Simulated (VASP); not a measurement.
Here is a VASP 6.6.1 calculation.

The input INCAR:

```
SYSTEM = Te2Mo
PREC = Accurate ; ENCUT = 520
EDIFF = 1E-6 ; ISMEAR = 0
SIGMA = 0.05 ; LREAL = .False.
LASPH = .True. ; NELM = 60
ALGO = Normal ; ISIF = 2
LWAVE = .False. ; LCHARG = .False.
LDIPOL = .True. ; IDIPOL = 3
DIPOL = 0.5 0.5 0.398 ; GGA = PE
IVDW = 12 ; NBANDS = 35
```

KPOINTS

```
Automatic mesh
0
Gamma
  9 9 1
  0 0 0
```

File POSCAR:

```
Te2Mo
1.0
    3.5038817216      0.0000000000      0.0000000000
   -1.7519408608      3.0344505828      0.0000000000
    0.0000000000      0.0000000000     24.7677194079
Te Mo
4 2
Direct
    0.3333333333      0.6666666667      0.1816881048
    0.3333333333      0.6666666667      0.3284056788
    0.8333333333      1.0000000000      0.4668923898
    0.8333333333      1.0000000000      0.6136099637
    0.6666666667      0.3333333333      0.2550468918
    0.5000000000      1.3333333333      0.5402511768
```

Potentials or basis: VASP PAW PBE potentials, release 64 (Te, Mo_sv).

Launch:

```console
$ cat potpaw_PBE.64/Te/POTCAR potpaw_PBE.64/Mo_sv/POTCAR > POTCAR
$ mpirun -np 1 vasp_std > vasp.out
```

Q: Predict the dispersion energy per atom.

A: -0.467 eV.

Q: What does it give for the band gap on the k mesh?

A: 1.09 eV (least direct gap 1.15 eV).

Q: What does it give for the largest force?

A: 0.069 eV/Å.

Forces on the atoms (eV/Å):
```
Te  -0.004  0.002 -0.006
Te  -0.040 -0.035 -0.044
Te   0.040  0.035  0.044
Te   0.004 -0.002  0.006
Mo  -0.004 -0.016  0.022
Mo   0.004  0.016 -0.022
```

Caveat: the cell differs from its parent crystal (layers slid over each other); spin-orbit coupling is left out, which moves the levels of the heavy elements.

Cost: the PBE+D3(BJ) single point behind this (6 atoms in its input) took 4.7 min of wall time on one MPI rank of Intel Xeon 6975P-C (Granite Rapids). The host was shared with other jobs.
